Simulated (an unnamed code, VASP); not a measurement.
**One calculation of C, two programs**

INCAR

```
SYSTEM = C
PREC     = Accurate       ! precision mode
ENCUT    = 520            ! plane-wave cutoff, eV
EDIFF    = 1E-6           ! SCF threshold, eV
ISMEAR   = 0              ! smearing method
SIGMA    = 0.05           ! smearing width, eV
LREAL    = .FALSE.        ! projectors in reciprocal space
LASPH    = .TRUE.         ! aspherical terms in the spheres
NELM     = 80             ! most SCF steps
ALGO     = Normal         ! electronic algorithm
ISIF     = 2              ! what is computed and relaxed
LWAVE    = .FALSE.        ! write WAVECAR
LCHARG   = .TRUE.         ! write CHGCAR
GGA      = PE             ! functional
IVDW     = 12             ! dispersion correction
LELF     = .TRUE.         ! ELF
LVHAR    = .TRUE.       
NBANDS   = 11             ! bands
```

Contents of KPOINTS:

```
Automatic mesh
0
G
  15 15 15
  0 0 0
```

File POSCAR:

```
C
1.0
    1.2324984681      0.7115833223      3.3613878357
   -1.2324984681      0.7115833223      3.3613878357
    0.0000000000     -1.4231666447      3.3613878357
C
2
Direct
    0.1900694651      0.1900694651      0.1479099610
    0.8099305349      0.8099305349      0.8520900390
```

Input for the unnamed code:

```yaml
crystal:
  lattice:
    - [1.2324984681, 0.7115833223, 3.3613878357]
    - [-1.2324984681, 0.7115833223, 3.3613878357]
    - [0.0, -1.4231666447, 3.3613878357]
  atoms:
    - { symbol: C, position: [0.1900694651, 0.1900694651, 0.147909961] }
    - { symbol: C, position: [0.8099305349, 0.8099305349, 0.852090039] }
basis:
  ecutwfc: 520.0
kpoints:
  mp_grid: { grid: [15, 15, 15] }
hamiltonian:
  xc: pbe
  dispersion: d3bj
scf:
  occupations: { method: gaussian, width: 0.05 }
output:
  forces: true
  stress: true
  eigenvalues: true
```

Change from the starting cell: mode 4 frozen in at +0.095 Å and mode 6 at +0.060 Å (largest displacements).

Alike in both runs: task single point; functional PBE; dispersion D3(BJ); k mesh 15 × 15 × 15; occupations gaussian, width 0.05 eV; no spin polarisation.

```csv
,VASP,unnamed code
version,VASP 6.6.1,unnamed code
potentials or method,"VASP PAW PBE potentials, release 64 (C)","scalar-relativistic, plane waves, PAW"
plane-wave cutoff (eV),520,520
valence electrons in the cell,8,8
```

|  | VASP | unnamed code | unnamed code less VASP |
| --- | --- | --- | --- |
| gap on the k mesh at the Fermi level (eV) | 0.55 | 0.55 | +0.001 |
| least direct gap on the mesh (eV) | 0.75 | 0.75 | +0.001 |
| pressure (GPa) | 3.7 | 3.3 | -0.37 |
| traceless stress, the component that is largest in VASP (GPa) | 13.50 | 13.04 | -0.458 |
| rms of the force components (eV/Å) | 3.396 | 3.393 | -0.0031 |

Atom by atom the forces differ by 0.008 eV/Å (rms over components).

Cost of the runs:

- unnamed code: 3.2 s of wall time on 1 thread of an AMD EPYC 9R45 (Zen 5), started by `dft run input.yaml --threads 1 --pin off --max-ram 2048MiB --backend cpu --events-out ev --progress --plain --runs-dir out`.

Each run was timed once on a host shared with other jobs, which can slow it. A run may also have computed things that aren't shown. The unnamed code was a development build. These times show the scale of the cost.
